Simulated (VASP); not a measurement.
A run of VASP 6.6.1:

The input INCAR:

```
SYSTEM = TaCuN2
PREC = Accurate
ENCUT = 520
EDIFF = 1E-7
ISMEAR = 0
SIGMA = 0.02
LREAL = .FALSE.
LASPH = .TRUE.
NELM = 60
ALGO = Normal
ISIF = 2
LWAVE = .FALSE.
LCHARG = .FALSE.
GGA = PS
NBANDS = 60
```

File KPOINTS:

```
regular mesh
0
G
  12 12 2
  0 0 0
```

The input POSCAR:

```
TaCuN2
1.0
    3.1839755921      0.0000000000      0.0000000000
   -1.5919877960      2.7574037478      0.0000000000
    0.0000000000      0.0000000000     17.1344184208
Ta Cu N
3 3 6
Direct
    0.6666666667      0.3333333333      0.8333333333
    0.3333333333      0.6666666667      0.1666666667
    0.0000000000      0.0000000000      0.5000000000
    0.0000000000      0.0000000000      0.0000000000
    0.6666666667      0.3333333333      0.3333333333
    0.3333333333      0.6666666667      0.6666666667
    0.3333333333      0.6666666667      0.7727536935
    0.0000000000      0.0000000000      0.8939129732
    0.0000000000      0.0000000000      0.1060870268
    0.6666666667      0.3333333333      0.2272463065
    0.6666666667      0.3333333333      0.4394203602
    0.3333333333      0.6666666667      0.5605796398
```

Potentials or basis: VASP PAW PBE potentials, release 64 (Ta_pv, Cu, N).

Run with:

```sh
$ cat potpaw_PBE.64/Ta_pv/POTCAR potpaw_PBE.64/Cu/POTCAR potpaw_PBE.64/N/POTCAR > POTCAR
$ mpirun -np 1 vasp_std > vasp.out
```

Hardware: 1 thread of AMD EPYC 9R45 96-Core Processor (Zen 5), on a shared host.

Task: How long does it take, and how much memory?

Result: Run time: 5.7 min on 1 thread of AMD EPYC 9R45 96-Core Processor (Zen 5), with other jobs on the host, peak memory 0.4 GiB. Counts: scf iterations 19, k points 38.
